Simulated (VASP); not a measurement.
# WC (P-6m2) in VASP: single point with PBE+D3(BJ)

Aim: the single point of WC with PBE+D3(BJ).

Everything below comes from runs of VASP 6.6.1. Logs are shortened: lines on timing, memory, paths and dates and some standing lists are left out, and cuts for length are marked.

### 1 The cell of the first run

Symmetry: P-6m2, No. 187, hexagonal system. Conventional cell: a = 2.902 Å, b = 2.902 Å, c = 2.833 Å, α = 90.00°, β = 90.00°, γ = 120.00°. W (site symmetry -6m2) has 6 C at 2.19 Å and 8 W at 2.83 to 2.90 Å within 3.0 Å. Within 3.0 Å of C (site symmetry -6m2) lie 6 W at 2.19 Å and 8 C at 2.83 to 2.90 Å.

### 2 Single point, PBE+D3(BJ)

Input file INCAR:

```
PREC = Accurate
ENCUT = 600
EDIFF = 1E-6
ISMEAR = 0
SIGMA = 0.1
LREAL = False
LASPH = True
NELM = 120
ALGO = Normal
ISIF = 2
LWAVE = False
LCHARG = False
GGA = PE
IVDW = 12
NBANDS = 16
GGA_COMPAT = False
```

Input file KPOINTS:

```
Automatic mesh
0
Gamma
  18 18 14
```

Input file POSCAR:

```
WC
1.0
    2.9019530292      0.0000000000      0.0000000000
   -1.4509765146      2.5131650439      0.0000000000
    0.0000000000      0.0000000000      2.8326750660
W C
1 1
Direct
    0.0000000000      0.0000000000      0.0000000000
    0.3333333333      0.6666666667      0.5000000000
```

Potentials or basis: VASP PAW PBE potentials, release 64 (W_sv, C).

On the command line:

```bash
$ cat potpaw_PBE.64/W_sv/POTCAR potpaw_PBE.64/C/POTCAR > POTCAR
$ mpirun -np 1 vasp_std > vasp.out
```

OUTCAR:

```text
PREC = Accurate
   ENCUT = 600
   EDIFF = 1E-6
   ISMEAR = 0
   LREAL = False
   LASPH = True
   NELM = 120
   ISIF = 2
   GGA = PE
   IVDW = 12
 IVDW          = 12

 ion  position               nearest neighbor table
   1  0.000  0.000  0.000-   2 2.19   2 2.19   2 2.19   2 2.19   2 2.19   2 2.19
   2  0.333  0.667  0.500-   1 2.19   1 2.19   1 2.19   1 2.19   1 2.19   1 2.19

  LATTYP: Found a hexagonal cell.
 ALAT       =     2.9019530292
 C/A-ratio  =     0.9761271246

  Lattice vectors:

 A1 = (   2.9019530292,   0.0000000000,   0.0000000000)
 A2 = (  -1.4509765146,   2.5131650439,   0.0000000000)
 A3 = (   0.0000000000,   0.0000000000,   2.8326750660)

Analysis of symmetry for initial positions (statically):
=====================================================================
 Subroutine PRICEL returns:
 Original cell was already a primitive cell.

 Routine SETGRP: Setting up the symmetry group for a
 hexagonal supercell.

 Subroutine GETGRP returns: Found 12 space group operations
 (whereof 12 operations were pure point group operations)
 out of a pool of 24 trial point group operations.

The static configuration has the point symmetry D_3h.

Analysis of symmetry for dynamics (positions and initial velocities):
=====================================================================
 Subroutine PRICEL returns:
 Original cell was already a primitive cell.

 Routine SETGRP: Setting up the symmetry group for a
 hexagonal supercell.

 Subroutine GETGRP returns: Found 12 space group operations
 (whereof 12 operations were pure point group operations)
 out of a pool of 24 trial point group operations.

The dynamic configuration has the point symmetry D_3h.

 Subroutine INISYM returns: Found 12 space group operations
 (whereof 12 operations are pure point group operations),
 and found     1 'primitive' translations

----------------------------------------------------------------------------------------

                                     Primitive cell

  volume of cell :      20.6589

  direct lattice vectors                    reciprocal lattice vectors
     2.901953029  0.000000000  0.000000000     0.344595515  0.198952314  0.000000000
    -1.450976515  2.513165044  0.000000000     0.000000000  0.397904627  0.000000000
     0.000000000  0.000000000  2.832675066     0.000000000  0.000000000  0.353023194

  length of vectors
     2.901953029  2.901953029  2.832675066     0.397904627  0.397904627  0.353023194

  position of ions in fractional coordinates (direct lattice)
     0.000000000  0.000000000  0.000000000
     0.333333333  0.666666667  0.500000000

  ion indices of the primitive-cell ions
   primitive index   ion index
                 1           1
                 2           2

----------------------------------------------------------------------------------------

 KPOINTS: Automatic mesh

Automatic generation of k-mesh.
 Grid dimensions read from file:
 generate k-points for:   18   18   14

 Generating k-lattice:

  Cartesian coordinates                     Fractional coordinates (reciprocal lattice)
     0.019144195  0.011052906  0.000000000     0.055555556  0.000000000  0.000000000
     0.000000000  0.022105813  0.000000000     0.000000000  0.055555556  0.000000000
     0.000000000  0.000000000  0.025215942     0.000000000  0.000000000  0.071428571

  Length of vectors
     0.022105813  0.022105813  0.025215942

  Shift w.r.t. Gamma in fractional coordinates (k-lattice)
     0.000000000  0.000000000  0.000000000

 Subroutine IBZKPT returns following result:
 ===========================================

 Found    296 irreducible k-points:

 Following reciprocal coordinates:
            Coordinates               Weight
  0.000000  0.000000  0.000000      1.000000
  0.055556 -0.000000  0.000000      6.000000
  0.111111 -0.000000  0.000000      6.000000
  0.166667  0.000000  0.000000      6.000000
  0.222222  0.000000  0.000000      6.000000
  0.277778 -0.000000  0.000000      6.000000
[... 16 lines left out ...]
  0.333333  0.111111  0.000000     12.000000
  0.388889  0.111111  0.000000     12.000000
 [... further k-points ...]
   k-points           NKPTS =    296   k-points in BZ     NKDIM =    296   number of bands    NBANDS=     16
   number of dos      NEDOS =    301   number of ions     NIONS =      2
   total plane-waves  NPLWV =  13824
   dimension x,y,z NGX =    24 NGY =   24 NGZ =   24
   dimension x,y,z NGXF=    48 NGYF=   48 NGZF=   48
   ions per type =               1   1
   NGX,Y,Z   is equivalent  to a cutoff of  13.75, 13.75, 14.09 a.u.
   NGXF,Y,Z  is equivalent  to a cutoff of  27.50, 27.50, 28.17 a.u.
 SYSTEM =  unknown system
   PREC   = accura    normal or accurate (medium, high low for compatibility)
   ISTART =      0    job   : 0-new  1-cont  2-samecut
   ICHARG =      2    charge: 1-file 2-atom 10-const
   ISPIN  =      1    spin polarized calculation?
   LNONCOLLINEAR =      F non collinear calculations
   LSORBIT =      F    spin-orbit coupling
   LASPH  =      T    aspherical Exc in radial PAW
   ENCUT  =  600.0 eV  44.10 Ry    6.64 a.u.   5.80  5.80  5.66*2*pi/ulx,y,z
   NELM   =    120;   NELMIN=  2; NELMDL= -5     # of ELM steps
   EDIFF  = 0.1E-05   stopping-criterion for ELM
   LREAL  =      F    real-space projection
   EDIFFG = 0.1E-04   stopping-criterion for IOM
   NSW    =      0    number of steps for IOM
   IBRION =     -1    ionic relax: 0-MD 1-quasi-New 2-CG
   NFREE  =      0    steps in history (QN), initial steepest desc. (CG)
   ISIF   =      2    stress and relaxation
   ISYM   =      2    0-nonsym 1-usesym 2-fastsym
   POTIM  = 0.5000    time-step for ionic-motion
   TEBEG  =    0.0;   TEEND  =   0.0 temperature during run
   PSTRESS=    0.0 pullay stress
   NELECT =      18.0000    total number of electrons
   NUPDOWN=      -1.0000    fix difference up-down
   EMIN   =  10.00;   EMAX   =-10.00  energy-range for DOS
   EFERMI =   0.00;   METHOD = LEGACY
   ISMEAR =     0;   SIGMA  =   0.10  broadening in eV -4-tet -1-fermi 0-gaus
   EFERMI_NEDOS =   21; number of points for ismear=-14 and -15
   IALGO  =     38    algorithm
   IMIX   =      4    mixing-type and parameters
     AMIX     =   0.40;   BMIX     =  1.00
     AMIX_MAG =   1.60;   BMIX_MAG =  1.00
  volume/ion in A,a.u.               =      10.33        69.71
  Fermi-wavevector in a.u.,A,eV,Ry     =   1.563614  2.954802 33.264741  2.444889
  Thomas-Fermi vector in A             =   2.666359
   LORBIT       =      0    0 simple, 1 ext, 2 COOP (PROOUT), +10 PAW based schemes
   GGA     = PE    functional components
   LHFCALC =     F    Hartree Fock is set to
   AEXX    =    0.0000 exact exchange contribution
   IVDW    =    12    specifies the selected vdW correction
   LEPSILON=     F    determine dielectric tensor
   LRPA    =     F    only Hartree local field effects (RPA)
 non-spin polarized calculation
 Gauss-broadening in eV      SIGMA  =   0.10
  energy-cutoff  :      600.00
  volume of cell :       20.66
 maximum number of plane-waves:       702
 NGX is ok and might be reduce to    24

 number of electron      18.0000000 magnetization

 Free energy of the ion-electron system (eV)
  ---------------------------------------------------
  ext. energy  EPLUGINS =         0.00000000
  ---------------------------------------------------
  free energy    TOTEN  =       -22.43908997 eV

  energy without entropy =      -22.43777811  energy(sigma->0) =      -22.43843404

 E-fermi :  11.1363     XC(G=0): -13.8250

 val. band max:       11.0993501703   @ k =   0.1111  -0.0000   0.3571
 cond. band min:      11.1471938732   @ k =   0.4444   0.0000   0.5000
 fundamental gap:      0.0478437029
 Fermi energy:        11.1362651874

 k-point     1 :       0.0000    0.0000    0.0000
  band No.  band energies     occupation
      1     -62.8506      2.00000
      2     -26.8303      2.00000
      3     -26.7282      2.00000
      4     -26.7282      2.00000
      5      -3.3417      2.00000
      6       6.8050      2.00000
[... 8 lines left out ...]
     15      25.5327      0.00000
     16      27.9246      0.00000

 k-point     2 :       0.0556   -0.0000    0.0000
  band No.  band energies     occupation
      1     -62.8488      2.00000
      2     -26.8269      2.00000
      3     -26.7546      2.00000
      4     -26.7342      2.00000
      5      -3.2596      2.00000
      6       6.8365      2.00000
[... 8 lines left out ...]
     15      25.3423      0.00000
     16      28.0978      0.00000

 k-point     3 :       0.1111   -0.0000    0.0000
  band No.  band energies     occupation
      1     -62.8437      2.00000
      2     -26.8300      2.00000
      3     -26.8172      2.00000
      4     -26.7512      2.00000
      5      -3.0198      2.00000
      6       6.8113      2.00000
[... 8 lines left out ...]
     15      25.0261      0.00000
     16      28.5971      0.00000

 k-point     4 :       0.1667    0.0000    0.0000
  band No.  band energies     occupation
      1     -62.8357      2.00000
      2     -26.9440      2.00000
      3     -26.8022      2.00000
      4     -26.7773      2.00000
      5      -2.6412      2.00000
      6       6.4371      2.00000
[... 8 lines left out ...]
     15      24.8586      0.00000
     16      29.3672      0.00000

 k-point     5 :       0.2222    0.0000    0.0000
  band No.  band energies     occupation
      1     -62.8260      2.00000
      2     -27.0813      2.00000
      3     -26.8092      2.00000
      4     -26.7838      2.00000
      5      -2.1536      2.00000
      6       5.8849      2.00000
[... 8 lines left out ...]
     15      24.9991      0.00000
     16      29.5050      0.00000

 k-point     6 :       0.2778   -0.0000    0.0000
  band No.  band energies     occupation
      1     -62.8157      2.00000
      2     -27.2244      2.00000
      3     -26.8428      2.00000
      4     -26.7641      2.00000
      5      -1.5973      2.00000
      6       5.3310      2.00000
[... 8 lines left out ...]
     15      25.5400      0.00000
     16      29.0358      0.00000

 k-point     7 :       0.3333    0.0000    0.0000
  band No.  band energies     occupation
      1     -62.8060      2.00000
      2     -27.3564      2.00000
      3     -26.8742      2.00000
      4     -26.7455      2.00000
      5      -1.0242      2.00000
      6       4.8402      2.00000
[... 8 lines left out ...]
     15      26.1324      0.00000
     16      27.8979      0.00000

 k-point     8 :       0.3889   -0.0000    0.0000
  band No.  band energies     occupation
      1     -62.7980      2.00000
      2     -27.4622      2.00000
      3     -26.8997      2.00000
      4     -26.7303      2.00000
      5      -0.5031      2.00000
      6       4.4474      2.00000
[... 8 lines left out ...]
     15      25.4121      0.00000
     16      28.1984      0.00000

 k-point     9 :       0.4444    0.0000    0.0000
  band No.  band energies     occupation
      1     -62.7928      2.00000
      2     -27.5304      2.00000
      3     -26.9162      2.00000
      4     -26.7204      2.00000
      5      -0.1236      2.00000
      6       4.1845      2.00000
[... 8 lines left out ...]
     15      24.4111      0.00000
     16      28.9846      0.00000
[... 172 lines left out ...]
 k-point    19 :       0.1111    0.1111    0.0000
  band No.  band energies     occupation
      1     -62.8314      2.00000
      2     -26.9973      2.00000
      3     -26.8010      2.00000
      4     -26.7939      2.00000
      5      -2.4231      2.00000
      6       6.2150      2.00000
[... 8 lines left out ...]
     15      24.8897      0.00000
     16      29.4396      0.00000

 k-point    20 :       0.1667    0.1111    0.0000
  band No.  band energies     occupation
      1     -62.8222      2.00000
      2     -27.1157      2.00000
      3     -26.8409      2.00000
      4     -26.7766      2.00000
      5      -1.9490      2.00000
      6       5.7299      2.00000
[... 8 lines left out ...]
     15      25.1191      0.00000
     16      29.3730      0.00000

 k-point    21 :       0.2222    0.1111    0.0000
  band No.  band energies     occupation
      1     -62.8125      2.00000
      2     -27.2390      2.00000
      3     -26.8836      2.00000
      4     -26.7580      2.00000
      5      -1.4047      2.00000
      6       5.2480      2.00000
[... 8 lines left out ...]
     15      25.6734      0.00000
     16      28.8111      0.00000

 k-point    22 :       0.2778    0.1111    0.0000
  band No.  band energies     occupation
      1     -62.8034      2.00000
      2     -27.3528      2.00000
      3     -26.9238      2.00000
      4     -26.7406      2.00000
      5      -0.8409      2.00000
      6       4.8202      2.00000
[... 8 lines left out ...]
     15      26.3234      0.00000
     16      27.7808      0.00000

 k-point    23 :       0.3333    0.1111    0.0000
  band No.  band energies     occupation
      1     -62.7959      2.00000
      2     -27.4441      2.00000
      3     -26.9565      2.00000
      4     -26.7263      2.00000
      5      -0.3261      2.00000
      6       4.4788      2.00000
[... 8 lines left out ...]
     15      25.8483      0.00000
     16      28.0184      0.00000

 k-point    24 :       0.3889    0.1111    0.0000
  band No.  band energies     occupation
      1     -62.7910      2.00000
      2     -27.5031      2.00000
      3     -26.9777      2.00000
      4     -26.7169      2.00000
      5       0.0494      2.00000
      6       4.2518      2.00000
[... 8 lines left out ...]
     15      24.9940      0.00000
     16      28.7165      0.00000

 [... further k-points ...]

------------------------ aborting loop because EDIFF is reached ----------------------------------------

 Edisp (eV)   -0.92794

 E8    (eV) :    -0.4254

  FORCE on cell =-STRESS in cart. coord.  units (eV):
  Direction    XX          YY          ZZ          XY          YZ          ZX
  --------------------------------------------------------------------------------------
  -------------------------------------------------------------------------------------
  Total       0.12602     0.12602     0.16423    -0.00000     0.00000     0.00000
  in kB       9.77353     9.77353    12.73693    -0.00000     0.00000     0.00000
  external pressure =       10.76 kB  Pullay stress =        0.00 kB

 VOLUME and BASIS-vectors are now :
 -----------------------------------------------------------------------------
  energy-cutoff  :      600.00
  volume of cell :       20.66
      direct lattice vectors                 reciprocal lattice vectors
     2.901953029  0.000000000  0.000000000     0.344595515  0.198952314  0.000000000
    -1.450976515  2.513165044  0.000000000     0.000000000  0.397904627  0.000000000
     0.000000000  0.000000000  2.832675066     0.000000000  0.000000000  0.353023194

 POSITION                                       TOTAL-FORCE (eV/Angst)
 -----------------------------------------------------------------------------------
      0.00000      0.00000      0.00000        -0.000000      0.000000      0.000000
     -0.00000      1.67544      1.41634         0.000000     -0.000000      0.000000
 -----------------------------------------------------------------------------------
    total drift:                               -0.000000      0.000000     -0.000000

  FREE ENERGIE OF THE ION-ELECTRON SYSTEM (eV)
  ---------------------------------------------------
  free  energy   TOTEN  =       -23.3670328537 eV

  energy  without entropy=      -23.3657209959  energy(sigma->0) =      -23.36637692
```

Run time: 85 s. Hardware: 1 thread of Intel Xeon (Emerald Rapids), shared host; peak memory 0.24 GiB.

What came out:

```
Free energy                : -23.3670 eV
Pressure                   : 1.1 GPa
Band gap on the k mesh     : zero (bands 9 and 10 overlap by 1.21 eV)
Dispersion energy per atom : -0.464 eV
```

Stress tensor (GPa, compression positive):
```
0.98 0.00 0.00
0.00 0.98 0.00
0.00 0.00 1.27
```

Caveat: spin-orbit coupling is left out, which moves the levels of the heavy elements.

The gap in the log of VASP goes by the Fermi energy; the results here count the filled bands.